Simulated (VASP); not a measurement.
## AgBr: electric field gradients with PBE

The system is AgBr.

```
Ag Br
1.0
     0.00000    2.94377    2.88605
     2.94377    0.00000    2.88605
     2.94377    2.94377    0.00000
Ag Br
1 1
Direct
  0.50000 0.50000 0.50000
  0.00000 0.00000 0.00000
```

This cell differs from its parent crystal: equal xx and yy strain of +2 %.

| Quantity | Value |
| --- | --- |
| Program | VASP 6.6.1 |
| Task | electric field gradients |
| Functional | PBE |
| Potentials or basis | VASP PAW PBE potentials, release 64 (Ag, Br) |
| Cutoff | 400 eV |
| k mesh | 7 × 7 × 7 |
| Occupations | fermi-dirac, width 0.03 eV |
| Spin | no spin polarisation |
| Dipole correction | no |
| Further INCAR settings | ALGO = Normal; EDIFF = 1e-08; NBANDS = 16 |

```json
{
 "Pressure": "-0.3 GPa",
 "Band gap on the k mesh": "0.70 eV (least direct gap 2.40 eV)",
 "Largest electric field gradient by atom": "Ag -10.2; Br +20.5 V/Å²"
}
```

Stress tensor (GPa, compression positive):
```
-0.48  0.00  0.00
 0.00 -0.48  0.00
 0.00  0.00 -0.08
```

Levels at points of the mesh, in eV from the valence-band top:
```csv
k point,band 7,band 8,band 9,band 10,band 11,band 12
"(0.00, 0.00, 0.00)",-1.77,-1.70,-1.70,0.70,9.92,9.92
```

Electric field gradients, principal values (V/Å²):
```
atom    least   middle  greatest (by size)
1 Ag    5.078    5.078             -10.155
2 Br  -10.232  -10.233              20.466
```

Run time: 27 s on 1 thread of Intel(R) Xeon(R) Platinum 8375C CPU @ 2.90GHz (Ice Lake), with other jobs on the host, peak memory 0.16 GiB.

Caveat: the cell differs from its parent crystal (equal xx and yy strain of +2 %); semilocal functionals underestimate gaps, and a narrow one can read as zero; without QUAD_EFG the Cq values of the log hold for a quadrupole moment of 1 mb, not for the nuclei. A k mesh can miss the band edges.
